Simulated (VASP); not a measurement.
Here is a VASP 6.6.1 calculation.

File INCAR:

```
PREC = Accurate ; ENCUT = 600
EDIFF = 1E-7 ; ISMEAR = 0
SIGMA = 0.1 ; LREAL = False
LASPH = True ; NELM = 120
ALGO = Normal ; ISIF = 3
LWAVE = False ; LCHARG = False
GGA = PE ; IBRION = 2
NSW = 100 ; EDIFFG = -0.01
GGA_COMPAT = False ; NELMIN = 4
```

The input KPOINTS:

```
regular mesh
0
Gamma
  10 16 12
```

POSCAR

```
NiGe
1.0
    4.5405546254      0.0000000000      0.0000000000
    0.0000000000      2.7954344784      0.0000000000
    0.0000000000      0.0000000000      4.1745105736
Ni Ge
2 2
Direct
    0.7500000000      0.0000000000      0.6851985797
    0.2500000000      0.0000000000      0.3148014203
    0.7500000000      0.5000000000      0.2036433213
    0.2500000000      0.5000000000      0.7963566787
```

Potentials or basis: VASP PAW PBE potentials, release 64 (Ni, Ge_d).

Run with:

```bash
$ cat potpaw_PBE.64/Ni/POTCAR potpaw_PBE.64/Ge_d/POTCAR > POTCAR
$ mpirun -np 1 vasp_std > vasp.out
```

(1) What does it give for the space group after relaxing (to 0.1 Å)?

(2) Estimate the band gap on the k mesh.

Results:

(1) Pmma (No. 51).

(2) zero (bands 24 and 25 overlap by 2.05 eV).

The PBE cell relaxation behind this (4 atoms in its input) took 26 min of wall time on one MPI rank of Intel Xeon 6975P-C (Granite Rapids). The host was shared with other jobs.
